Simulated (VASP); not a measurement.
Re: single point with PBE

The system is Re, a slab with vacuum.

```
Re
1.0
     2.77510    0.00000    0.00000
    -1.38755    2.40331    0.00000
     0.00000    0.00000   22.72560
Re
4
Direct
  0.83333 0.16667 0.35203
  0.16667 0.83333 0.45068
  0.83333 0.16667 0.54932
  0.16667 0.83333 0.64797
```

```yaml
Program: VASP 6.6.1
Task: single point
Functional: PBE
Potentials_or_basis: VASP PAW PBE potentials, release 64 (Re)
Cutoff: 520 eV
k_mesh: 14 × 14 × 1
Occupations: fermi-dirac, width 0.05 eV
Spin: no spin polarisation
```

```
Largest force          : 1.587 eV/Å
Band gap on the k mesh : zero (bands 14 and 15 overlap by 2.46 eV)
```

Forces on the atoms (eV/Å):
```
Re   0.000  0.000  1.371
Re   0.000  0.000 -1.587
Re   0.000  0.000  1.587
Re   0.000  0.000 -1.371
```

Levels at points of the mesh, in eV from the Fermi level:
| k point | band 12 | band 13 | band 14 | band 15 | band 16 | band 17 |
| --- | --- | --- | --- | --- | --- | --- |
| (0.00, 0.00, 0.00) | -1.04 | -1.04 | -0.83 | -0.83 | -0.34 | 0.57 |
| (0.50, 0.00, 0.00) | -0.16 | 0.76 | 1.63 | 1.98 | 2.43 | 3.40 |

Run time: 3.7 min on 1 thread of Intel Xeon 8481C (shared host), peak memory 0.33 GiB.

Caveat: spin-orbit coupling is left out, which moves the levels of the heavy elements.
